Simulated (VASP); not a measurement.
A run of VASP 6.6.1 is set up as follows.

The input INCAR:

```
SYSTEM = ZnO
ALGO = Normal
EDIFF = 1E-6
ENCUT = 600
GGA = CA
GGA_COMPAT = .FALSE.
ISIF = 2
ISMEAR = -1
LASPH = .TRUE.
LCHARG = .TRUE.
LELF = .TRUE.
LREAL = .FALSE.
LVHAR = .TRUE.
LWAVE = .FALSE.
NBANDS = 86
NELM = 120
PREC = Accurate
SIGMA = 0.01
```

File KPOINTS:

```
Automatic mesh
0
Gamma
  1 1 2
  0.25 0.25 0.25
```

POSCAR

```
ZnO
1.0
    6.5598299816      0.0000000000      0.0000000000
   -3.2799149908      5.6809794086      0.0000000000
    0.0000000000      0.0000000000      5.2940484800
Zn O
8 8
Direct
    0.3349492311      0.1650003090      0.4998021017
    0.3349492311      0.6650003090      0.4998021017
    0.8349492311      0.1650003090      0.4998021017
    0.8349492311      0.6650003090      0.4998021017
    0.1650003090      0.3349492311      0.9998021017
    0.1650003090      0.8349492311      0.9998021017
    0.6650003090      0.3349492311      0.9998021017
    0.6650003090      0.8349492311      0.9998021017
    0.3325440422      0.1675064177      0.8805078983
    0.1675064177      0.3325440422      0.3805078983
    0.3325440422      0.6675064177      0.8805078983
    0.1675064177      0.8325440422      0.3805078983
    0.8325440422      0.1675064177      0.8805078983
    0.6675064177      0.3325440422      0.3805078983
    0.8325440422      0.6675064177      0.8805078983
    0.6675064177      0.8325440422      0.3805078983
```

Potentials or basis: VASP PAW LDA potentials, release 64 (Zn, O).

The run is started by

```sh
$ cat potpaw_LDA.64/Zn/POTCAR potpaw_LDA.64/O/POTCAR > POTCAR
$ mpirun -np 1 vasp_std > vasp.out
```

Task: What does it give for the pressure?

Result: -11.2 GPa.

Task: What does it give for the band gap on the k mesh?

Result: 3.28 eV.

Task: What does it give for the largest force?

Result: 0.071 eV/Å.

Forces in eV/Å, atoms in the order of the input:
```
Zn  -0.060  0.037  0.000
Zn  -0.060  0.037  0.000
Zn  -0.060  0.037  0.000
Zn  -0.060  0.037  0.000
Zn   0.062 -0.034  0.000
Zn   0.062 -0.034  0.000
Zn   0.062 -0.034  0.000
Zn   0.062 -0.034  0.000
O   -0.027  0.013  0.000
O    0.025 -0.017  0.000
O   -0.027  0.013  0.000
O    0.025 -0.017  0.000
O   -0.027  0.013  0.000
O    0.025 -0.017  0.000
O   -0.027  0.013  0.000
O    0.025 -0.017  0.000
```

Caveat: the k points lie up to 0.55 Å⁻¹ apart; a shifted mesh leaves out Γ, where band edges can lie. A k mesh can miss the band edges.

Timing: the LDA single point behind this (16 atoms in its input) took 6.4 min of wall time on one MPI rank of Intel Xeon 8481C. The host was shared with other jobs, which can slow a run.
